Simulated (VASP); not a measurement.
# SnO2 (I4_1/amd) in VASP: single point with PBE

Aim: the single point of SnO2 with PBE.

Everything below comes from runs of VASP 6.6.1. Logs are shortened: lines on timing, memory, paths and dates and some standing lists are left out, and cuts for length are marked.

## Step 1: The cell of the first run

Symmetry: I4_1/amd, No. 141, tetragonal system. Conventional cell: a = 4.000 Å, b = 4.000 Å, c = 10.247 Å, α = 90.00°, β = 90.00°, γ = 90.00°. Sn (site symmetry -4m2) has 6 O at 2.06 to 2.09 Å within 2.7 Å. O (site symmetry 2mm) has 3 Sn at 2.06 to 2.09 Å and 2 O at 2.57 Å within 2.7 Å.

## Step 2: Single point, PBE

INCAR reads:

```
ALGO = Normal
EDIFF = 1E-7
ENCUT = 520
GGA = PE
ISIF = 2
ISMEAR = 0
LASPH = T
LCHARG = T
LELF = T
LREAL = Auto
LUSENCCL = F
LVHAR = T
LWAVE = F
NBANDS = 238
NELM = 80
PREC = Accurate
SIGMA = 0.05
```

KPOINTS reads:

```
k-points
0
Gamma
  2 2 1
```

POSCAR reads:

```
SnO2
1.0
    6.0002060000     -2.0000690000     -5.1236790000
   -2.0000690000      6.0002060000     -5.1236790000
    8.0002740000      8.0002740000     -0.0000010000
Sn O
16 32
Direct
    0.6250000000      0.8750000000      0.2500000000
    0.1250000000      0.3750000000      0.2500000000
    0.3750000000      0.1250000000      0.5000000000
    0.8750000000      0.6250000000      0.5000000000
    0.1250000000      0.3750000000      0.7500000000
    0.6250000000      0.8750000000      0.7500000000
    0.8750000000      0.6250000000      0.0000000000
    0.3750000000      0.1250000000      0.0000000000
    0.0000000000      0.0000000000      0.0000000000
    0.5000000000      0.5000000000      0.0000000000
    0.7500000000      0.2500000000      0.2500000000
    0.2500000000      0.7500000000      0.2500000000
    0.5000000000      0.5000000000      0.5000000000
    0.0000000000      0.0000000000      0.5000000000
    0.2500000000      0.7500000000      0.7500000000
    0.7500000000      0.2500000000      0.7500000000
    0.2034780000      0.2034780000      0.3982610000
    0.7034780000      0.7034780000      0.3982610000
    0.9534780000      0.4534780000      0.6482610000
    0.4534780000      0.9534780000      0.6482610000
    0.7034780000      0.7034780000      0.8982610000
    0.2034780000      0.2034780000      0.8982610000
    0.4534780000      0.9534780000      0.1482610000
    0.9534780000      0.4534780000      0.1482610000
    0.4215220000      0.6715220000      0.3517390000
    0.9215220000      0.1715220000      0.3517390000
    0.1715220000      0.9215220000      0.6017390000
    0.6715220000      0.4215220000      0.6017390000
    0.9215220000      0.1715220000      0.8517390000
    0.4215220000      0.6715220000      0.8517390000
    0.6715220000      0.4215220000      0.1017390000
    0.1715220000      0.9215220000      0.1017390000
    0.7965220000      0.7965220000      0.1017390000
    0.2965220000      0.2965220000      0.1017390000
    0.5465220000      0.0465220000      0.3517390000
    0.0465220000      0.5465220000      0.3517390000
    0.2965220000      0.2965220000      0.6017390000
    0.7965220000      0.7965220000      0.6017390000
    0.0465220000      0.5465220000      0.8517390000
    0.5465220000      0.0465220000      0.8517390000
    0.8284780000      0.0784780000      0.1482610000
    0.3284780000      0.5784780000      0.1482610000
    0.5784780000      0.3284780000      0.3982610000
    0.0784780000      0.8284780000      0.3982610000
    0.3284780000      0.5784780000      0.6482610000
    0.8284780000      0.0784780000      0.6482610000
    0.0784780000      0.8284780000      0.8982610000
    0.5784780000      0.3284780000      0.8982610000
```

Potentials or basis: VASP PAW PBE potentials, release 64 (Sn_d, O).

Launch:

```console
cat potpaw_PBE.64/Sn_d/POTCAR potpaw_PBE.64/O/POTCAR > POTCAR
mpirun -np 1 vasp_std > vasp.out
```

OUTCAR:

```text
EDIFF = 1E-7
   ENCUT = 520
   GGA = PE
   ISIF = 2
   ISMEAR = 0
   LASPH = T
   LREAL = Auto
   NELM = 80
   PREC = Accurate

 ion  position               nearest neighbor table
   1  0.625  0.875  0.250-  18 2.06  33 2.06  23 2.06  35 2.06  25 2.09  41 2.09   9 3.25  13 3.25
                            12 3.25  11 3.25
   2  0.125  0.375  0.250-  17 2.06  34 2.06  24 2.06  36 2.06  26 2.09  42 2.09  10 3.25  14 3.25
                            12 3.25  11 3.25
   3  0.375  0.125  0.500-  20 2.06  35 2.06  17 2.06  37 2.06  27 2.09  43 2.09  11 3.25  15 3.25
                            14 3.25  13 3.25
   4  0.875  0.625  0.500-  19 2.06  36 2.06  18 2.06  38 2.06  28 2.09  44 2.09  12 3.25  16 3.25
                            14 3.25  13 3.25
   5  0.125  0.375  0.750-  22 2.06  37 2.06  19 2.06  39 2.06  29 2.09  45 2.09   9 3.25  13 3.25
                            15 3.25  16 3.25
   6  0.625  0.875  0.750-  21 2.06  38 2.06  20 2.06  40 2.06  30 2.09  46 2.09  10 3.25  14 3.25
                            15 3.25  16 3.25
   7  0.875  0.625  0.000-  24 2.06  39 2.06  33 2.06  21 2.06  31 2.09  47 2.09  11 3.25  15 3.25
                             9 3.25  10 3.25
   8  0.375  0.125  0.000-  23 2.06  40 2.06  34 2.06  22 2.06  32 2.09  48 2.09  12 3.25  16 3.25
                             9 3.25  10 3.25
   9  0.000  0.000  0.000-  29 2.06  41 2.06  32 2.06  47 2.06  22 2.09  33 2.09   1 3.25   5 3.25
[... 45 lines left out ...]
  47  0.078  0.828  0.898-  15 2.06   9 2.06   7 2.09
  48  0.578  0.328  0.898-  16 2.06  10 2.06   8 2.09

  LATTYP: Found a base centered monoclinic cell.
 ALAT       =    11.7051500639
 B/A-ratio  =     0.9665914017
 C/A-ratio  =     0.9665912809
 COS(beta)  =    -0.4832957178

  Lattice vectors:

 A1 = (  -6.0002060000,   2.0000690000,   5.1236790000)
 A2 = (   2.0000690000,  -6.0002060000,   5.1236790000)
 A3 = (   8.0002740000,   8.0002740000,  -0.0000010000)

Analysis of symmetry for initial positions (statically):
=====================================================================
 Subroutine PRICEL returns following result:

  LATTYP: Found a body centered tetragonal cell.
 ALAT       =     4.0001372500
 C/A-ratio  =     2.5617514749

  Lattice vectors:

 A1 = (   2.0000685000,   2.0000685000,   5.1236785000)
 A2 = (  -2.0000685000,  -2.0000685000,   5.1236790000)
 A3 = (   2.0000687500,  -2.0000687500,  -5.1236787500)

   8 primitive cells build up your supercell.

 Routine SETGRP: Setting up the symmetry group for a
 base centered monoclinic supercell.

 Subroutine GETGRP returns: Found  4 space group operations
 (whereof  2 operations were pure point group operations)
 out of a pool of  4 trial point group operations.

The static configuration has the point symmetry C_2 .
 The point group associated with its full space group is C_2h.

Analysis of symmetry for dynamics (positions and initial velocities):
=====================================================================
 Subroutine PRICEL returns following result:

  LATTYP: Found a body centered tetragonal cell.
 ALAT       =     4.0001372500
 C/A-ratio  =     2.5617514749

  Lattice vectors:

 A1 = (   2.0000685000,   2.0000685000,   5.1236785000)
 A2 = (  -2.0000685000,  -2.0000685000,   5.1236790000)
 A3 = (   2.0000687500,  -2.0000687500,  -5.1236787500)

   8 primitive cells build up your supercell.

 Routine SETGRP: Setting up the symmetry group for a
 base centered monoclinic supercell.

 Subroutine GETGRP returns: Found  4 space group operations
 (whereof  2 operations were pure point group operations)
 out of a pool of  4 trial point group operations.

The dynamic configuration has the point symmetry C_2 .
 The point group associated with its full space group is C_2h.

 Subroutine INISYM returns: Found  4 space group operations
 (whereof  2 operations are pure point group operations),
 and found     8 'primitive' translations

----------------------------------------------------------------------------------------

                                     Primitive cell

  volume of cell :      81.9845
[... 50 lines left out ...]
|           W    W   A  A   R    R  NN   N  II  NN   N  G    G  !!!           |
|           W    W  A    A  R    R  N N  N  II  N N  N  G       !!!           |
|           W WW W  AAAAAA  RRRRR   N  N N  II  N  N N  G  GGG   !            |
|           WW  WW  A    A  R   R   N   NN  II  N   NN  G    G                |
|           W    W  A    A  R    R  N    N  II  N    N   GGGG   !!!           |
|                                                                             |
|     Your reciprocal lattice and k-lattice belong to different lattice       |
|     classes:                                                                |
|                                                                             |
|        The reciprocal lattice is base-centered monoclinic,                  |
|        whereas your k-lattice is face-centered orthorhombic.                |
|                                                                             |
|     Results are often still useful ...                                      |
|                                                                             |
 -----------------------------------------------------------------------------

 Subroutine IBZKPT returns following result:
 ===========================================

 Found      3 irreducible k-points:

 Following reciprocal coordinates:
            Coordinates               Weight
  0.000000  0.000000  0.000000      1.000000
  0.500000  0.000000  0.000000      2.000000
  0.500000  0.500000  0.000000      1.000000
   k-points           NKPTS =      3   k-points in BZ     NKDIM =      3   number of bands    NBANDS=    238
   number of dos      NEDOS =    301   number of ions     NIONS =     48
   total plane-waves  NPLWV = 344064
   dimension x,y,z NGX =    64 NGY =   64 NGZ =   84
   dimension x,y,z NGXF=   128 NGYF=  128 NGZF=  168
   ions per type =              16  32
   NGX,Y,Z   is equivalent  to a cutoff of  13.07, 13.07, 12.34 a.u.
   NGXF,Y,Z  is equivalent  to a cutoff of  26.14, 26.14, 24.69 a.u.
 SYSTEM =  unknown system
   PREC   = accura    normal or accurate (medium, high low for compatibility)
   ISTART =      0    job   : 0-new  1-cont  2-samecut
   ICHARG =      2    charge: 1-file 2-atom 10-const
   ISPIN  =      1    spin polarized calculation?
   LNONCOLLINEAR =      F non collinear calculations
   LSORBIT =      F    spin-orbit coupling
   LASPH  =      T    aspherical Exc in radial PAW
   ENCUT  =  520.0 eV  38.22 Ry    6.18 a.u.  15.13 15.13 21.04*2*pi/ulx,y,z
   NELM   =     80;   NELMIN=  2; NELMDL= -5     # of ELM steps
   EDIFF  = 0.1E-06   stopping-criterion for ELM
   LREAL  =      T    real-space projection
   EDIFFG = 0.1E-05   stopping-criterion for IOM
   NSW    =      0    number of steps for IOM
   IBRION =     -1    ionic relax: 0-MD 1-quasi-New 2-CG
   NFREE  =      0    steps in history (QN), initial steepest desc. (CG)
   ISIF   =      2    stress and relaxation
   ISYM   =      2    0-nonsym 1-usesym 2-fastsym
   POTIM  = 0.5000    time-step for ionic-motion
   TEBEG  =    0.0;   TEEND  =   0.0 temperature during run
   PSTRESS=    0.0 pullay stress
   NELECT =     416.0000    total number of electrons
   NUPDOWN=      -1.0000    fix difference up-down
   EMIN   =  10.00;   EMAX   =-10.00  energy-range for DOS
   EFERMI =   0.00;   METHOD = LEGACY
   ISMEAR =     0;   SIGMA  =   0.05  broadening in eV -4-tet -1-fermi 0-gaus
   EFERMI_NEDOS =   21; number of points for ismear=-14 and -15
   IALGO  =     38    algorithm
   IMIX   =      4    mixing-type and parameters
     AMIX     =   0.40;   BMIX     =  1.00
     AMIX_MAG =   1.60;   BMIX_MAG =  1.00
  volume/ion in A,a.u.               =      13.66        92.21
  Fermi-wavevector in a.u.,A,eV,Ry     =   1.406583  2.658057 26.918799  1.978476
  Thomas-Fermi vector in A             =   2.528929
   LORBIT       =      0    0 simple, 1 ext, 2 COOP (PROOUT), +10 PAW based schemes
   GGA     = PE    functional components
   LHFCALC =     F    Hartree Fock is set to
   AEXX    =    0.0000 exact exchange contribution
   IVDW    =     0    specifies the selected vdW correction
   LEPSILON=     F    determine dielectric tensor
   LRPA    =     F    only Hartree local field effects (RPA)
 non-spin polarized calculation
 Gauss-broadening in eV      SIGMA  =   0.05
  energy-cutoff  :      520.00
  volume of cell :      655.88
 maximum number of plane-waves:     17676
 NGX is ok and might be reduce to    64

 number of electron     416.0000168 magnetization

 Free energy of the ion-electron system (eV)
  ---------------------------------------------------
  ext. energy  EPLUGINS =         0.00000000
  ---------------------------------------------------
  free energy    TOTEN  =      -295.17043209 eV

  energy without entropy =     -295.17043209  energy(sigma->0) =     -295.17043209

 E-fermi :   4.3262     XC(G=0): -10.2898

 val. band max:        4.0124878988   @ k =   0.5000   0.5000   0.0000
 cond. band min:       5.6920453817   @ k =   0.0000   0.0000   0.0000
 fundamental gap:      1.6795574829
 Fermi energy:         4.3262211276

 k-point     1 :       0.0000    0.0000    0.0000
  band No.  band energies     occupation
      1     -16.3802      2.00000
      2     -16.3802      2.00000
      3     -16.3539      2.00000
      4     -16.3407      2.00000
      5     -16.3162      2.00000
      6     -16.3162      2.00000
[... 658 lines left out ...]
    219      10.1797      0.00000
    220      10.1797      0.00000
 [bands above 220 left out]

------------------------ aborting loop because EDIFF is reached ----------------------------------------

  FORCE on cell =-STRESS in cart. coord.  units (eV):
  Direction    XX          YY          ZZ          XY          YZ          ZX
  --------------------------------------------------------------------------------------
  -------------------------------------------------------------------------------------
  Total       26.3015210     26.3015210     24.8516348      0.1730300      0.0258915      0.0258909
  in kB       64.2495044     64.2495044     60.7077142      0.4226786      0.0632478      0.0632464
  external PRESSURE =      63.0689077 kB  Pullay stress =       0.0000000 kB

 VOLUME and BASIS-vectors are now :
 -----------------------------------------------------------------------------
  energy-cutoff  :      520.00
  volume of cell :      655.88
      direct lattice vectors                 reciprocal lattice vectors
     6.000206000 -2.000069000 -5.123679000     0.062497846 -0.062497858 -0.097586134
    -2.000069000  6.000206000 -5.123679000    -0.062497858  0.062497846 -0.097586134
     8.000274000  8.000274000 -0.000001000     0.062497862  0.062497862  0.048793067

 POSITION                                       TOTAL-FORCE (eV/Angst)
 -----------------------------------------------------------------------------------
      4.00014      6.00021     -7.68552        -0.003425      0.003425      0.000000
      2.00007      4.00014     -2.56184        -0.003425      0.003425      0.000000
      6.00021      4.00014     -2.56184        -0.003425      0.003425      0.000000
      8.00027      6.00021     -7.68552        -0.003425      0.003425      0.000000
      6.00021      8.00027     -2.56184        -0.003425      0.003425      0.000000
      8.00027     10.00034     -7.68552        -0.003425      0.003425      0.000000
[... 40 lines left out ...]
      6.00021     12.00041     -4.64695        -0.001127     -0.001118     -0.061759
     10.00034      8.00027     -4.64695        -0.001127     -0.001118     -0.061759
 -----------------------------------------------------------------------------------
    total drift:                                0.000000     -0.000000     -0.000000

  FREE ENERGIE OF THE ION-ELECTRON SYSTEM (eV)
  ---------------------------------------------------
  free  energy   TOTEN  =      -295.1704320876 eV

  energy  without entropy=     -295.1704320876  energy(sigma->0) =     -295.17043209
```

Run time: 3.4 min. Hardware: 1 × NVIDIA H100 80GB with 1 thread of Intel Xeon Platinum 8481C at 2.70GHz (Sapphire Rapids), shared host; peak memory 1.7 GiB.

What came out:

```yaml
Free_energy: -295.1704 eV
Pressure: 6.3 GPa
Largest_force: 0.062 eV/Å
Band_gap_on_the_k_mesh: 1.68 eV
```

Forces on the atoms (eV/Å):
```
Sn  -0.003  0.003  0.000
Sn  -0.003  0.003  0.000
Sn  -0.003  0.003  0.000
Sn  -0.003  0.003  0.000
Sn  -0.003  0.003  0.000
Sn  -0.003  0.003  0.000
Sn  -0.003  0.003  0.000
Sn  -0.003  0.003  0.000
Sn   0.003 -0.003  0.000
Sn   0.003 -0.003  0.000
Sn   0.003 -0.003  0.000
Sn   0.003 -0.003  0.000
Sn   0.003 -0.003  0.000
Sn   0.003 -0.003  0.000
Sn   0.003 -0.003  0.000
Sn   0.003 -0.003  0.000
O   -0.001 -0.001 -0.062
O   -0.001 -0.001 -0.062
O   -0.001 -0.001 -0.062
O   -0.001 -0.001 -0.062
O   -0.001 -0.001 -0.062
O   -0.001 -0.001 -0.062
O   -0.001 -0.001 -0.062
O   -0.001 -0.001 -0.062
O    0.001  0.001  0.062
O    0.001  0.001  0.062
O    0.001  0.001  0.062
O    0.001  0.001  0.062
O    0.001  0.001  0.062
O    0.001  0.001  0.062
O    0.001  0.001  0.062
O    0.001  0.001  0.062
O    0.001  0.001  0.062
O    0.001  0.001  0.062
O    0.001  0.001  0.062
O    0.001  0.001  0.062
O    0.001  0.001  0.062
O    0.001  0.001  0.062
O    0.001  0.001  0.062
O    0.001  0.001  0.062
O   -0.001 -0.001 -0.062
O   -0.001 -0.001 -0.062
O   -0.001 -0.001 -0.062
O   -0.001 -0.001 -0.062
O   -0.001 -0.001 -0.062
O   -0.001 -0.001 -0.062
O   -0.001 -0.001 -0.062
O   -0.001 -0.001 -0.062
```

Stress tensor (GPa, compression positive):
```
6.42 0.04 0.01
0.04 6.42 0.01
0.01 0.01 6.07
```

Caveat: the k points lie up to 0.62 Å⁻¹ apart; spin-orbit coupling is left out, which moves the levels of the heavy elements.
